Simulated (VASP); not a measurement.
A run of VASP 6.6.1 is set up as follows.

INCAR

```
ALGO = Normal ; EDIFF = 1E-6
ENCUT = 600 ; GGA = PE
GGA_COMPAT = False ; ISIF = 2
ISMEAR = 0 ; LASPH = True
LCHARG = True ; LELF = True
LREAL = False ; LVHAR = True
LWAVE = False ; NBANDS = 30
NELM = 120 ; PREC = Accurate
SIGMA = 0.2
```

File KPOINTS:

```
k-points
0
Gamma
  4 4 4
```

POSCAR

```
BeZn3Te
1.0
    4.5560036640      0.0000000000      0.0000000000
    0.0000000000      4.5560036640      0.0000000000
    0.0000000000      0.0000000000      4.5560036640
Be Zn Te
1 3 1
Direct
    0.5000000000      0.5000000000      0.5000000000
    0.0000000000      0.5000000000      0.5000000000
    0.5000000000      0.5000000000      0.0000000000
    0.5000000000      0.0000000000      0.5000000000
    0.0000000000      0.0000000000      0.0000000000
```

Potentials or basis: VASP PAW PBE potentials, release 64 (Be, Zn, Te).

Command:

```console
$ cat potpaw_PBE.64/Be/POTCAR potpaw_PBE.64/Zn/POTCAR potpaw_PBE.64/Te/POTCAR > POTCAR
$ mpirun -np 1 vasp_std > vasp.out
```

(1) What does it give for the pressure?

(2) Estimate the band gap on the k mesh.

Answers

(1) 0.1 GPa.

(2) zero (bands 22 and 23 overlap by 3.69 eV).

Caveat: spin-orbit coupling is left out, which moves the levels of the heavy elements.

Run time: the PBE single point behind this (5 atoms in its input) took 32 s on one MPI rank of Intel Xeon (Emerald Rapids). The host was shared with other jobs.
